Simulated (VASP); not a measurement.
# ZrSi2 in VASP: further runs

Runs on ZrSi2. Level: PBE. Tasks: single point.

Everything below comes from runs of VASP 6.6.1. Logs are shortened: lines on timing, memory, paths and dates and some standing lists are left out, and cuts for length are marked.

## (1) The cell of the first run

The cell holds a sheet with vacuum, 3 atoms: a = 4.172 Å, b = 4.172 Å, c = 17.000 Å, α = 90.00°, β = 90.00°, γ = 90.00°.

The cell was generated, and may not be a known phase.

## (2) Single point, PBE

File INCAR:

```
SYSTEM = ZrSi2
  PREC = Accurate
  ENCUT = 400
  EDIFF = 1E-6
  ISMEAR = 0
  SIGMA = 0.1
  LREAL = .False.
  LASPH = .True.
  NELM = 120
  ALGO = Normal
  ISIF = 2
  LWAVE = .False.
  LCHARG = .False.
  LDIPOL = .True.
  IDIPOL = 3
  DIPOL = 0.5 0.5 0.500
  GGA = PE
  NBANDS = 17
  GGA_COMPAT = .False.
  NELMDL = -8
```

File KPOINTS:

```
regular mesh
0
Gamma
  4 4 1
  0 0 0
```

File POSCAR:

```
ZrSi2
1.0
    4.1716179900      0.0000000000      0.0000000000
    0.0000000000      4.1716179900      0.0000000000
    0.0000000000      0.0000000000     17.0000000000
Zr Si
1 2
Direct
    0.0000000000      0.0000000000      0.5000000000
    0.5000000000      0.5000000000      0.5657999800
    0.5000000000      0.5000000000      0.4342000200
```

Potentials or basis: VASP PAW PBE potentials, release 64 (Zr_sv, Si).

Launch:

```console
$ cat potpaw_PBE.64/Zr_sv/POTCAR potpaw_PBE.64/Si/POTCAR > POTCAR
$ mpirun -np 1 vasp_std > vasp.out
```

OUTCAR:

```text
SYSTEM = ZrSi2
   PREC = Accurate
   ENCUT = 400
   EDIFF = 1E-6
   ISMEAR = 0
   LREAL = .False.
   LASPH = .True.
   NELM = 120
   ISIF = 2
   GGA = PE
   NELMDL = -8

 ion  position               nearest neighbor table
   1  0.000  0.000  0.500-   2 3.15   3 3.15   2 3.15   3 3.15   2 3.15   3 3.15   2 3.15   3 3.15

   2  0.500  0.500  0.566-   3 2.24   1 3.15   1 3.15   1 3.15   1 3.15
   3  0.500  0.500  0.434-   2 2.24   1 3.15   1 3.15   1 3.15   1 3.15

  LATTYP: Found a simple tetragonal cell.
 ALAT       =     4.1716179900
 C/A-ratio  =     4.0751574187

  Lattice vectors:

 A1 = (   4.1716179900,   0.0000000000,   0.0000000000)
 A2 = (   0.0000000000,   4.1716179900,   0.0000000000)
 A3 = (   0.0000000000,   0.0000000000,  17.0000000000)

Analysis of symmetry for initial positions (statically):
=====================================================================
 Subroutine PRICEL returns:
 Original cell was already a primitive cell.

 Routine SETGRP: Setting up the symmetry group for a
 simple tetragonal supercell.

 Subroutine GETGRP returns: Found 16 space group operations
 (whereof 16 operations were pure point group operations)
 out of a pool of 16 trial point group operations.

The static configuration has the point symmetry D_4h.

Analysis of symmetry for dynamics (positions and initial velocities):
=====================================================================
 Subroutine PRICEL returns:
 Original cell was already a primitive cell.

 Routine SETGRP: Setting up the symmetry group for a
 simple tetragonal supercell.

 Subroutine GETGRP returns: Found 16 space group operations
 (whereof 16 operations were pure point group operations)
 out of a pool of 16 trial point group operations.

The dynamic configuration has the point symmetry D_4h.

 Subroutine INISYM returns: Found 16 space group operations
 (whereof 16 operations are pure point group operations),
 and found     1 'primitive' translations

----------------------------------------------------------------------------------------

                                     Primitive cell

  volume of cell :     295.8407

  direct lattice vectors                    reciprocal lattice vectors
     4.171617990  0.000000000  0.000000000     0.239715142  0.000000000  0.000000000
     0.000000000  4.171617990  0.000000000     0.000000000  0.239715142  0.000000000
     0.000000000  0.000000000 17.000000000     0.000000000  0.000000000  0.058823529

  length of vectors
     4.171617990  4.171617990 17.000000000     0.239715142  0.239715142  0.058823529

  position of ions in fractional coordinates (direct lattice)
     0.000000000  0.000000000  0.500000000
     0.500000000  0.500000000  0.565799980
     0.500000000  0.500000000  0.434200020

  ion indices of the primitive-cell ions
   primitive index   ion index
                 1           1
                 2           2
                 3           3

----------------------------------------------------------------------------------------

 KPOINTS: regular mesh

Automatic generation of k-mesh.
 Grid dimensions read from file:
 generate k-points for:    4    4    1

 Generating k-lattice:

  Cartesian coordinates                     Fractional coordinates (reciprocal lattice)
     0.059928786  0.000000000  0.000000000     0.250000000  0.000000000  0.000000000
     0.000000000  0.059928786  0.000000000     0.000000000  0.250000000  0.000000000
     0.000000000  0.000000000  0.058823529     0.000000000  0.000000000  1.000000000

  Length of vectors
     0.059928786  0.059928786  0.058823529

  Shift w.r.t. Gamma in fractional coordinates (k-lattice)
     0.000000000  0.000000000  0.000000000

 Subroutine IBZKPT returns following result:
 ===========================================

 Found      6 irreducible k-points:

 Following reciprocal coordinates:
            Coordinates               Weight
  0.000000  0.000000  0.000000      1.000000
  0.250000  0.000000  0.000000      4.000000
  0.500000  0.000000  0.000000      2.000000
  0.250000  0.250000  0.000000      4.000000
  0.500000  0.250000  0.000000      4.000000
  0.500000  0.500000  0.000000      1.000000
   k-points           NKPTS =      6   k-points in BZ     NKDIM =      6   number of bands    NBANDS=     17
   number of dos      NEDOS =    301   number of ions     NIONS =      3
   total plane-waves  NPLWV =  87808
   dimension x,y,z NGX =    28 NGY =   28 NGZ =  112
   dimension x,y,z NGXF=    56 NGYF=   56 NGZF=  224
   ions per type =               1   2
   NGX,Y,Z   is equivalent  to a cutoff of  11.16, 11.16, 10.95 a.u.
   NGXF,Y,Z  is equivalent  to a cutoff of  22.32, 22.32, 21.91 a.u.
 SYSTEM =  ZrSi2
   PREC   = accura    normal or accurate (medium, high low for compatibility)
   ISTART =      0    job   : 0-new  1-cont  2-samecut
   ICHARG =      2    charge: 1-file 2-atom 10-const
   ISPIN  =      1    spin polarized calculation?
   LNONCOLLINEAR =      F non collinear calculations
   LSORBIT =      F    spin-orbit coupling
   LASPH  =      T    aspherical Exc in radial PAW
   ENCUT  =  400.0 eV  29.40 Ry    5.42 a.u.   6.80  6.80 27.72*2*pi/ulx,y,z
   NELM   =    120;   NELMIN=  2; NELMDL= -8     # of ELM steps
   EDIFF  = 0.1E-05   stopping-criterion for ELM
   LREAL  =      F    real-space projection
   EDIFFG = 0.1E-04   stopping-criterion for IOM
   NSW    =      0    number of steps for IOM
   IBRION =     -1    ionic relax: 0-MD 1-quasi-New 2-CG
   NFREE  =      0    steps in history (QN), initial steepest desc. (CG)
   ISIF   =      2    stress and relaxation
   ISYM   =      2    0-nonsym 1-usesym 2-fastsym
   POTIM  = 0.5000    time-step for ionic-motion
   TEBEG  =    0.0;   TEEND  =   0.0 temperature during run
   PSTRESS=    0.0 pullay stress
   NELECT =      20.0000    total number of electrons
   NUPDOWN=      -1.0000    fix difference up-down
   EMIN   =  10.00;   EMAX   =-10.00  energy-range for DOS
   EFERMI =   0.00;   METHOD = LEGACY
   ISMEAR =     0;   SIGMA  =   0.10  broadening in eV -4-tet -1-fermi 0-gaus
   EFERMI_NEDOS =   21; number of points for ismear=-14 and -15
   IALGO  =     38    algorithm
   IMIX   =      4    mixing-type and parameters
     AMIX     =   0.40;   BMIX     =  1.00
     AMIX_MAG =   1.60;   BMIX_MAG =  1.00
  volume/ion in A,a.u.               =      98.61       665.48
  Fermi-wavevector in a.u.,A,eV,Ry     =   0.666907  1.260272  6.051401  0.444765
  Thomas-Fermi vector in A             =   1.741352
   LORBIT       =      0    0 simple, 1 ext, 2 COOP (PROOUT), +10 PAW based schemes
   GGA     = PE    functional components
   LHFCALC =     F    Hartree Fock is set to
   AEXX    =    0.0000 exact exchange contribution
   IVDW    =     0    specifies the selected vdW correction
   LEPSILON=     F    determine dielectric tensor
   LRPA    =     F    only Hartree local field effects (RPA)
 non-spin polarized calculation
 Gauss-broadening in eV      SIGMA  =   0.10
  energy-cutoff  :      400.00
  volume of cell :      295.84
 maximum number of plane-waves:      5400
 NGX is ok and might be reduce to    28

 number of electron      19.9999999 magnetization

 dipolmoment           0.000000      0.000000     -0.000000 electrons x Angstroem

 Free energy of the ion-electron system (eV)
  ---------------------------------------------------
  ext. energy  EPLUGINS =         0.00000000
  ---------------------------------------------------
  free energy    TOTEN  =       -16.49566056 eV

  energy without entropy =      -16.45325573  energy(sigma->0) =      -16.47445815

 E-fermi :  -2.4237     XC(G=0):  -3.2758

 val. band max:       -2.4398904553   @ k =   0.5000   0.5000   0.0000
 cond. band min:      -2.4217851065   @ k =   0.5000   0.0000   0.0000
 fundamental gap:      0.0181053488
 Fermi energy:        -2.4237020150

 k-point     1 :       0.0000    0.0000    0.0000
  band No.  band energies     occupation
      1     -52.6336      2.00000
      2     -30.6646      2.00000
      3     -30.5015      2.00000
      4     -30.5015      2.00000
      5     -11.4837      2.00000
      6      -7.3493      2.00000
[... 9 lines left out ...]
     16       1.4288      0.00000
     17       2.3275      0.00000

 k-point     2 :       0.2500    0.0000    0.0000
  band No.  band energies     occupation
      1     -52.6330      2.00000
      2     -30.6631      2.00000
      3     -30.5180      2.00000
      4     -30.4998      2.00000
      5     -11.1479      2.00000
      6      -7.2309      2.00000
[... 9 lines left out ...]
     16       1.5678      0.00000
     17       1.9085      0.00000

 k-point     3 :       0.5000    0.0000    0.0000
  band No.  band energies     occupation
      1     -52.6324      2.00000
      2     -30.6616      2.00000
      3     -30.5344      2.00000
      4     -30.4981      2.00000
      5     -10.7209      2.00000
      6      -7.1043      2.00000
[... 9 lines left out ...]
     16       1.7276      0.00000
     17       2.2087      0.00000

 k-point     4 :       0.2500    0.2500    0.0000
  band No.  band energies     occupation
      1     -52.6324      2.00000
      2     -30.6617      2.00000
      3     -30.5163      2.00000
      4     -30.5154      2.00000
      5     -10.9411      2.00000
      6      -7.0125      2.00000
[... 9 lines left out ...]
     16       1.9078      0.00000
     17       2.5101      0.00000

 k-point     5 :       0.5000    0.2500    0.0000
  band No.  band energies     occupation
      1     -52.6318      2.00000
      2     -30.6603      2.00000
      3     -30.5319      2.00000
      4     -30.5138      2.00000
      5     -10.7092      2.00000
      6      -6.7514      2.00000
[... 9 lines left out ...]
     16       1.1396      0.00000
     17       1.3916      0.00000

 k-point     6 :       0.5000    0.5000    0.0000
  band No.  band energies     occupation
      1     -52.6312      2.00000
      2     -30.6589      2.00000
      3     -30.5294      2.00000
      4     -30.5294      2.00000
      5     -10.6986      2.00000
      6      -6.2202      2.00000
[... 9 lines left out ...]
     16       1.8746      0.00000
     17       1.9238      0.00000

------------------------ aborting loop because EDIFF is reached ----------------------------------------

 vacuum level on the upper side and lower side of the slab       (xc-potential included)        -0.121        -0.121

  FORCE on cell =-STRESS in cart. coord.  units (eV):
  Direction    XX          YY          ZZ          XY          YZ          ZX
  --------------------------------------------------------------------------------------
  -------------------------------------------------------------------------------------
  Total      -10.1224478    -10.1224478      1.0314555      0.0000000      0.0000000     -0.0000000
  in kB      -54.8198882    -54.8198882      5.5860276      0.0000000      0.0000000     -0.0000000
  external PRESSURE =     -34.6845829 kB  Pullay stress =       0.0000000 kB

 VOLUME and BASIS-vectors are now :
 -----------------------------------------------------------------------------
  energy-cutoff  :      400.00
  volume of cell :      295.84
      direct lattice vectors                 reciprocal lattice vectors
     4.171617990  0.000000000  0.000000000     0.239715142  0.000000000  0.000000000
     0.000000000  4.171617990  0.000000000     0.000000000  0.239715142  0.000000000
     0.000000000  0.000000000 17.000000000     0.000000000  0.000000000  0.058823529

 POSITION                                       TOTAL-FORCE (eV/Angst)
 -----------------------------------------------------------------------------------
      0.00000      0.00000      8.50000         0.000000     -0.000000      0.000000
      2.08581      2.08581      9.61860        -0.000000      0.000000      0.473453
      2.08581      2.08581      7.38140         0.000000      0.000000     -0.473453
 -----------------------------------------------------------------------------------
    total drift:                               -0.000000     -0.000000     -0.000000

  FREE ENERGIE OF THE ION-ELECTRON SYSTEM (eV)
  ---------------------------------------------------
  free  energy   TOTEN  =       -16.4956605593 eV

  energy  without entropy=      -16.4532557311  energy(sigma->0) =      -16.47445815

 vacuum level on the upper side and lower side of the slab         2.651         2.651
```

Run time: 61 s. Hardware: 1 thread of Intel Xeon 8481C, shared host; peak memory 0.27 GiB.

Results:

```yaml
Free_energy: -16.4957 eV
Largest_force: 0.473 eV/Å
Band_gap_on_the_k_mesh: zero (bands 10 and 11 overlap by 0.06 eV)
```

Forces on the atoms (eV/Å):
```
Zr   0.000  0.000  0.000
Si   0.000  0.000  0.473
Si   0.000  0.000 -0.473
```

Caveat: the k points lie up to 0.38 Å⁻¹ apart.

## (3) Single point, PBE

This run uses another cell than the first one.

File INCAR:

```
SYSTEM = ZrSi2
PREC = Accurate
ENCUT = 400
EDIFF = 1E-6
ISMEAR = 0
SIGMA = 0.1
LREAL = .False.
LASPH = .True.
NELM = 120
ALGO = Normal
ISIF = 2
LWAVE = .False.
LCHARG = .False.
LDIPOL = .True.
IDIPOL = 3
DIPOL = 0.5 0.5 0.301
GGA = PE
NBANDS = 17
GGA_COMPAT = .False.
NELMDL = -8
```

File KPOINTS:

```
Automatic mesh
0
Gamma
  6 6 1
  0 0 0
```

File POSCAR:

```
ZrSi2
1.0
    3.4999510102      0.0000000000      0.0000000000
    0.0000000000      3.4999510102      0.0000000000
    0.0000000000      0.0000000000     28.2743986400
Zr Si
1 2
Direct
    0.0000000000      0.0000000000      0.3006253151
    0.5000000000      0.5000000000      0.3439812153
    0.5000000000      0.5000000000      0.2572694149
```

Potentials or basis: VASP PAW PBE potentials, release 64 (Zr_sv, Si).

Launch:

```console
$ cat potpaw_PBE.64/Zr_sv/POTCAR potpaw_PBE.64/Si/POTCAR > POTCAR
$ mpirun -np 1 vasp_std > vasp.out
```

Wall time 60 s (1 thread of Intel Xeon (Emerald Rapids), shared host); peak memory 0.33 GiB.

Results (log left out):

- Free energy: -18.8621 eV
- Largest force: 0.014 eV/Å
- Band gap on the k mesh: zero (bands 10 and 11 overlap by 0.53 eV)

Forces in eV/Å, atoms in the order of the input:
```
Zr   0.000  0.000  0.000
Si   0.000  0.000 -0.014
Si   0.000  0.000  0.014
```

Levels at points of the mesh, in eV from the Fermi level:
```tsv
k point	band 8	band 9	band 10	band 11	band 12	band 13
(0.00, 0.00, 0.00)	-1.38	0.40	0.40	1.53	1.53	2.18
(0.50, 0.00, 0.00)	-1.47	-1.13	-0.76	0.31	1.75	1.84
(0.50, 0.50, 0.00)	-2.58	-2.05	-2.05	-0.09	1.23	4.39
```

## (4) Single point, PBE

This run uses another cell than the first one.

File INCAR:

```
SYSTEM = ZrSi2
PREC     = Accurate       ! precision mode
ENCUT    = 400            ! plane-wave cutoff, eV
EDIFF    = 1E-6           ! SCF threshold, eV
ISMEAR   = 0              ! smearing method
SIGMA    = 0.1            ! smearing width, eV
LREAL    = .FALSE.        ! projectors in reciprocal space
LASPH    = .TRUE.         ! aspherical terms in the spheres
NELM     = 120            ! most SCF steps
ALGO     = Normal         ! electronic algorithm
ISIF     = 2              ! what is computed and relaxed
LWAVE    = .FALSE.        ! write WAVECAR
LCHARG   = .FALSE.        ! write CHGCAR
LDIPOL   = .TRUE.       
IDIPOL   = 3            
DIPOL    = 0.5 0.5 0.301
GGA      = PE             ! functional
NBANDS   = 17             ! bands
GGA_COMPAT= .FALSE.      
NELMDL   = -8
```

File KPOINTS:

```
Automatic mesh
0
G
  4 4 1
  0 0 0
```

File POSCAR:

```
ZrSi2
1.0
    3.5171527467      0.0000000000      0.0000000000
    0.0000000000      3.5171527467      0.0000000000
    0.0000000000      0.0000000000     28.2743986400
Zr Si
1 2
Direct
    0.0000000000      0.0000000000      0.3006253151
    0.5000000000      0.5000000000      0.3434905508
    0.5000000000      0.5000000000      0.2577600794
```

Launch:

```console
$ cat potpaw_PBE.64/Zr_sv/POTCAR potpaw_PBE.64/Si/POTCAR > POTCAR
$ mpirun -np 1 vasp_std > vasp.out
```

Run time: 51 s. Hardware: 1 thread of Intel Xeon 8481C, shared host; peak memory 0.31 GiB.

Results (log left out):

| Property | Result |
| --- | --- |
| Free energy | -18.7697 eV |
| Largest force | 0.012 eV/Å |
| Band gap on the k mesh | zero (bands 10 and 11 overlap by 0.45 eV) |

Forces on the atoms (eV/Å):
```
Zr   0.000  0.000  0.000
Si   0.000  0.000  0.012
Si   0.000  0.000 -0.012
```

Levels at points of the mesh, in eV from the Fermi level:
| k point | band 8 | band 9 | band 10 | band 11 | band 12 | band 13 |
| --- | --- | --- | --- | --- | --- | --- |
| (0.00, 0.00, 0.00) | -1.40 | 0.36 | 0.36 | 1.40 | 1.40 | 2.08 |
| (0.50, 0.00, 0.00) | -1.56 | -1.11 | -0.77 | 0.29 | 1.67 | 1.85 |
| (0.50, 0.50, 0.00) | -2.57 | -2.12 | -2.12 | -0.09 | 1.19 | 4.29 |

Caveat: the k points lie up to 0.45 Å⁻¹ apart.

## (5) Overview

```tsv
cell	k mesh	gap on the mesh (eV)	largest force (eV/Å)
a = 4.172, b = 4.172, c = 17.000 Å, 3 atoms, atomic positions A	4 × 4 × 1	none	0.47
a = 3.500, b = 3.500, c = 28.274 Å, 3 atoms, atomic positions B	6 × 6 × 1	none	0.01
a = 3.517, b = 3.517, c = 28.274 Å, 3 atoms, atomic positions C	4 × 4 × 1	none	0.01
```

Alike in all rows: task single point; level PBE; potentials or basis VASP PAW PBE potentials, release 64 (Zr_sv, Si); no spin polarisation; cutoff (eV) 400; smearing gaussian 0.1 eV.

Caveats: some runs use coarse meshes.

Absolute energies hang on the potentials; compare differences alone.

The gap in the log of VASP goes by the Fermi energy; the results here count the filled bands.